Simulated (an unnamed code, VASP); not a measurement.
One calculation of EuS, two programs

```xyz
2
Lattice="0.0000 2.9046 2.9046 2.9046 0.0000 2.9046 2.9046 2.9046 0.0000" Properties=species:S:1:pos:R:3 pbc="T T T"
Eu    0.0000    0.0000    0.0000
S     2.9046    2.9046    2.9046
```

Change from the starting cell: volume scaled by 0.98.

Alike in both runs: task single point; functional PBE; k mesh 10 × 10 × 10; occupations fermi-dirac, width 0.08 eV; collinear spin.

|  | VASP | unnamed code |
| --- | --- | --- |
| version | VASP 6.6.1 | unnamed code |
| potentials or method | VASP PAW PBE potentials, release 64 (Eu, S), cutoff 600 eV | all-electron LAPW, scalar-relativistic |

```tsv
	VASP	unnamed code	unnamed code less VASP
pressure (GPa)	0.9	1.2	+0.33
net moment per atom (μB)	3.47	3.47	+0.004
size of the moment on the site where the two differ most (μB)	6.55	6.86	+0.311
```

Site moments also hang on the region over which each program counts them. The unnamed code ran all-electron here, and VASP with PAW potentials.

Neither program's run includes spin-orbit coupling.

Cost of the runs:

- unnamed code: 57 s of wall time on 1 thread (processor not recorded), started by `dft run input.yaml --threads 1 --pin off --max-ram 3072MiB --backend cpu --events-out ev --progress --plain --runs-dir out`.

Each run was timed once on a host shared with other jobs, which can slow it. A time includes anything else that the run computed. The unnamed code was a development build.
